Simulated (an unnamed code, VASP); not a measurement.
**GaP: VASP beside the unnamed code**

```
CELL_PARAMETERS angstrom
3.88110 0.00000 0.00000
-1.94055 3.36113 0.00000
0.00000 0.00000 18.29081
ATOMIC_POSITIONS crystal
Ga 0.33333 0.66667 0.26764
Ga 0.00000 0.00000 0.48772
P 0.66667 0.33333 0.24603
P 0.33333 0.66667 0.46610
```

Alike in both runs: task single point; functional PBE; dispersion D3(BJ); k mesh 9 × 9 × 1; occupations gaussian, width 0.05 eV; no spin polarisation.

|  | VASP | unnamed code |
| --- | --- | --- |
| version | VASP 6.6.1 | unnamed code |
| potentials or method | VASP PAW PBE potentials, release 64 (Ga_d, P), cutoff 400 eV | scalar-relativistic, plane waves, PAW |
| valence electrons in the cell | 36 | 36 |

|  | VASP | unnamed code | unnamed code less VASP |
| --- | --- | --- | --- |
| gap on the k mesh at the Fermi level (eV) | 0.75 | 0.74 | -0.013 |
| least direct gap on the mesh (eV) | 1.11 | 1.10 | -0.007 |
| rms of the force components (eV/Å) | 0.078 | 0.076 | -0.0014 |

Run times:

- unnamed code: 2.1 s of wall time on 4 threads of an Arm Neoverse V1, started by `dft run input.yaml --threads 4 --pin off --max-ram 12288MiB --backend cpu --events-out ev --progress --plain --runs-dir out`.

Each run was timed once on a shared host, so it is rough. A time includes anything else that the run computed. The unnamed code was a development build.
